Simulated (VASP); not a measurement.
Write the native input for VASP 6.6.1 that does the following.

| Quantity | Value |
| --- | --- |
| Task | electric field gradients |
| Functional | PBEsol |
| Potentials or basis | VASP PAW PBE potentials, release 64 (Nb_sv, Ru_pv) |
| Cutoff | 520 eV |
| k mesh | 11 × 11 × 11 |
| Occupations | fermi-dirac, width 0.03 eV |
| Spin | no spin polarisation |
| Dipole correction | no |
| Further INCAR settings | ALGO = Normal; EDIFF = 1e-08; NBANDS = 20 |

The structure of NbRu lies in POSCAR:

```
NbRu
1.0
    3.1840000000      0.0159200000      0.0159200000
    0.0159200000      3.1840000000      0.0159200000
    0.0159200000      0.0159200000      3.1840000000
Nb Ru
1 1
Direct
    0.0000000000      0.0000000000      0.0000000000
    0.5000000000      0.5000000000      0.5000000000
```

This cell differs from its parent crystal: equal xy, yz and zx shear strains of +1 %.

The input as run:

INCAR

```
PREC = Accurate
ENCUT = 520
EDIFF = 1E-8
ISMEAR = -1
SIGMA = 0.03
LREAL = F
LASPH = T
NELM = 80
ALGO = Normal
ISIF = 2
LWAVE = F
LCHARG = F
GGA = PS
LEFG = T
NBANDS = 20
```

KPOINTS

```
regular mesh
0
Gamma
  11 11 11
```

Potentials or basis: VASP PAW PBE potentials, release 64 (Nb_sv, Ru_pv).

The run is started by

```bash
$ cat potpaw_PBE.64/Nb_sv/POTCAR potpaw_PBE.64/Ru_pv/POTCAR > POTCAR
$ mpirun -np 1 vasp_std > vasp.out
```

It gave:

The pressure is -10.1 GPa.

Caveat: the cell differs from its parent crystal (equal xy, yz and zx shear strains of +1 %); without QUAD_EFG the Cq values of the log hold for a quadrupole moment of 1 mb, not for the nuclei; the PAW data sets were made with another functional, which shifts forces and pressure a little.

Run time: 30 s on 1 thread of Intel(R) Xeon(R) 6975P-C (Granite Rapids) (shared host), peak memory 0.21 GiB.
